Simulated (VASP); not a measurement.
# MnPt2 (P-3m1) in VASP: settings compared, part 2 of 2

VASP 6.6.1. Earlier steps stand in the parts before.

### 4 Single point, PBE

Input file INCAR:

```
PREC = Accurate
ENCUT = 520
EDIFF = 1E-6
ISMEAR = -1
SIGMA = 0.05
LREAL = F
LASPH = T
NELM = 100
ALGO = Normal
ISIF = 2
LWAVE = F
LCHARG = F
GGA = PE
NBANDS = 24
```

Input file KPOINTS:

```
regular mesh
0
Gamma
  11 11 4
```

Input file POSCAR:

```
MnPt2
1.0
    2.8584044518      0.0000000000      0.0000000000
   -1.4292022259      2.4754508696      0.0000000000
    0.0000000000      0.0000000000      6.5325040000
Pt Mn
2 1
Direct
    0.6666666667      0.3333333333      0.3162060000
    0.3333333333      0.6666666667      0.6837940000
    0.0000000000      0.0000000000      0.0000000000
```

Potentials or basis: VASP PAW PBE potentials, release 64 (Pt, Mn_pv).

The run is started by

```console
$ cat potpaw_PBE.64/Pt/POTCAR potpaw_PBE.64/Mn_pv/POTCAR > POTCAR
$ mpirun -np 1 vasp_std > vasp.out
```

OUTCAR:

```text
PREC = Accurate
   ENCUT = 520
   EDIFF = 1E-6
   ISMEAR = -1
   LREAL = F
   LASPH = T
   NELM = 100
   ISIF = 2
   GGA = PE

 ion  position               nearest neighbor table
   1  0.667  0.333  0.316-   3 2.64   3 2.64   3 2.64   2 2.91   2 2.91   2 2.91
   2  0.333  0.667  0.684-   3 2.64   3 2.64   3 2.64   1 2.91   1 2.91   1 2.91
   3  0.000  0.000  0.000-   1 2.64   2 2.64   1 2.64   2 2.64   1 2.64   2 2.64

  LATTYP: Found a hexagonal cell.
 ALAT       =     2.8584044518
 C/A-ratio  =     2.2853672775

  Lattice vectors:

 A1 = (   2.8584044518,   0.0000000000,   0.0000000000)
 A2 = (  -1.4292022259,   2.4754508696,   0.0000000000)
 A3 = (   0.0000000000,   0.0000000000,   6.5325040000)

Analysis of symmetry for initial positions (statically):
=====================================================================
 Subroutine PRICEL returns:
 Original cell was already a primitive cell.

 Routine SETGRP: Setting up the symmetry group for a
 hexagonal supercell.

 Subroutine GETGRP returns: Found 12 space group operations
 (whereof 12 operations were pure point group operations)
 out of a pool of 24 trial point group operations.

The static configuration has the point symmetry D_3d.

Analysis of symmetry for dynamics (positions and initial velocities):
=====================================================================
 Subroutine PRICEL returns:
 Original cell was already a primitive cell.

 Routine SETGRP: Setting up the symmetry group for a
 hexagonal supercell.

 Subroutine GETGRP returns: Found 12 space group operations
 (whereof 12 operations were pure point group operations)
 out of a pool of 24 trial point group operations.

The dynamic configuration has the point symmetry D_3d.

 Subroutine INISYM returns: Found 12 space group operations
 (whereof 12 operations are pure point group operations),
 and found     1 'primitive' translations

----------------------------------------------------------------------------------------

[... 108 lines left out ...]
   EFERMI =   0.00;   METHOD = LEGACY
   ISMEAR =    -1;   SIGMA  =   0.05  broadening in eV -4-tet -1-fermi 0-gaus
   EFERMI_NEDOS =   21; number of points for ismear=-14 and -15
   IALGO  =     38    algorithm
   IMIX   =      4    mixing-type and parameters
     AMIX     =   0.40;   BMIX     =  1.00
     AMIX_MAG =   1.60;   BMIX_MAG =  1.00
  volume/ion in A,a.u.               =      15.41       103.98
  Fermi-wavevector in a.u.,A,eV,Ry     =   1.463166  2.764983 29.128095  2.140855
  Thomas-Fermi vector in A             =   2.579293
   LORBIT       =      0    0 simple, 1 ext, 2 COOP (PROOUT), +10 PAW based schemes
   GGA     = PE    functional components
[... 5 lines left out ...]
 non-spin polarized calculation
  energy-cutoff  :      520.00
  volume of cell :       46.22
 maximum number of plane-waves:      1260
 NGX is ok and might be reduce to    24
   NGX = 11   NGY = 11   NGZ = 25

 number of electron      32.9999988 magnetization

 Free energy of the ion-electron system (eV)
  ---------------------------------------------------
  ext. energy  EPLUGINS =         0.00000000
  ---------------------------------------------------
  free energy    TOTEN  =       -20.92960644 eV

  energy without entropy =      -20.88607849  energy(sigma->0) =      -20.90784246

 E-fermi :   9.3711     XC(G=0): -12.9017

 val. band max:        9.3710489828   @ k =   0.4545   0.0000   0.2500
 cond. band min:       9.3795282661   @ k =   0.2727   0.0909   0.2500
 fundamental gap:      0.0084792833
 Fermi energy:         9.3710612612

 k-point     1 :       0.0000    0.0000    0.0000
  band No.  band energies     occupation
      1     -38.8219      2.00000
      2     -38.6080      2.00000
      3     -38.6080      2.00000
      4       0.2737      2.00000
      5       2.4316      2.00000
      6       4.1168      2.00000
[... 637 lines left out ...]
     23      18.0882      0.00000
     24      20.2625      0.00000

 [... further k-points ...]

------------------------ aborting loop because EDIFF is reached ----------------------------------------

  FORCE on cell =-STRESS in cart. coord.  units (eV):
  Direction    XX          YY          ZZ          XY          YZ          ZX
  --------------------------------------------------------------------------------------
  -------------------------------------------------------------------------------------
  Total       -6.1549125     -6.1549125     -2.6474989     -0.0000000      0.0000000     -0.0000000
  in kB     -213.3412289   -213.3412289    -91.7674572     -0.0000000      0.0000000     -0.0000000
  external PRESSURE =    -172.8166383 kB  Pullay stress =       0.0000000 kB

 VOLUME and BASIS-vectors are now :
 -----------------------------------------------------------------------------
  energy-cutoff  :      520.00
  volume of cell :       46.22
      direct lattice vectors                 reciprocal lattice vectors
     2.858404452  0.000000000  0.000000000     0.349845523  0.201983407  0.000000000
    -1.429202226  2.475450870  0.000000000     0.000000000  0.403966814  0.000000000
     0.000000000  0.000000000  6.532504000     0.000000000  0.000000000  0.153080656

 POSITION                                       TOTAL-FORCE (eV/Angst)
 -----------------------------------------------------------------------------------
      1.42920      0.82515      2.06562        -0.000000     -0.000000     -0.349074
     -0.00000      1.65030      4.46689         0.000000      0.000000      0.349074
      0.00000      0.00000      0.00000        -0.000000      0.000000     -0.000000
 -----------------------------------------------------------------------------------
    total drift:                                0.000000     -0.000000     -0.000000

  FREE ENERGIE OF THE ION-ELECTRON SYSTEM (eV)
  ---------------------------------------------------
  free  energy   TOTEN  =       -20.9296064357 eV

  energy  without entropy=      -20.8860784889  energy(sigma->0) =      -20.90784246
```

OSZICAR:

```text
N       E                     dE             d eps       ncg     rms          rms(c)
DAV:   1     0.269275032327E+03    0.26928E+03   -0.17396E+04  2800   0.148E+03
DAV:   2    -0.139102317179E+02   -0.28319E+03   -0.26471E+03  3016   0.383E+02
DAV:   3    -0.234858412696E+02   -0.95756E+01   -0.92612E+01  3296   0.773E+01
DAV:   4    -0.235933950073E+02   -0.10755E+00   -0.10751E+00  3200   0.807E+00
DAV:   5    -0.235954880659E+02   -0.20931E-02   -0.20930E-02  3480   0.117E+00    0.191E+01
DAV:   6    -0.326053362462E+02   -0.90098E+01   -0.30684E+01  3064   0.650E+01    0.412E+01
DAV:   7    -0.211728943118E+02    0.11432E+02   -0.17118E+01  3400   0.733E+01    0.995E+00
DAV:   8    -0.209599258928E+02    0.21297E+00   -0.12109E+00  2992   0.745E+00    0.317E+00
DAV:   9    -0.209326261134E+02    0.27300E-01   -0.48396E-02  3272   0.169E+00    0.131E+00
DAV:  10    -0.209298830993E+02    0.27430E-02   -0.34645E-03  3272   0.422E-01    0.348E-01
DAV:  11    -0.209296122939E+02    0.27081E-03   -0.89276E-04  3360   0.219E-01    0.120E-01
DAV:  12    -0.209296132590E+02   -0.96508E-06   -0.53843E-05  3088   0.670E-02    0.319E-02
DAV:  13    -0.209296071349E+02    0.61241E-05   -0.23600E-05  3304   0.407E-02    0.132E-02
DAV:  14    -0.209296064357E+02    0.69921E-06   -0.11626E-06  1928   0.103E-02
   1 F= -.20929606E+02 E0= -.20907842E+02  d E =-.435279E-01
```

stdout:

```text
POSCAR found type information on POSCAR PtMn
 POSCAR found :  2 types and       3 ions
 scaLAPACK will be used
 LDA part: xc-table for (Slater+PW92), standard interpolation
 POSCAR, INCAR and KPOINTS ok, starting setup
 FFT: planning ... GRIDC
 FFT: planning ... GRID_SOFT
 FFT: planning ... GRID
 WAVECAR not read
 entering main loop
```

Wall time 57 s (1 thread of Intel Xeon Platinum 8259CL at 2.50GHz (Skylake/Cascade Lake), shared host); peak memory 0.21 GiB.

Results:

- Free energy: -20.9296 eV
- Pressure: -17.3 GPa
- Largest force: 0.349 eV/Å
- Band gap on the k mesh: zero (an odd number of electrons rules out a gap without spin polarisation)

Forces in eV/Å, atoms in the order of the input:
```
Pt   0.000  0.000 -0.349
Pt   0.000  0.000  0.349
Mn   0.000  0.000  0.000
```

Levels at points of the mesh, in eV from the Fermi level:
| k point | band 15 | band 16 | band 17 | band 18 | band 19 | band 20 |
| --- | --- | --- | --- | --- | --- | --- |
| (0.00, 0.00, 0.00) | -1.15 | -1.15 | -0.92 | -0.33 | -0.33 | 0.33 |
| (0.00, 0.00, 0.50) | -1.82 | -1.28 | -0.34 | -0.34 | 0.51 | 0.67 |

Caveat: the cell stands under tension; spin-orbit coupling is left out, which moves the levels of the heavy elements; the run has no spin polarisation. Spin polarisation is off, so any magnetic state and its effect on volume and gap are missing.
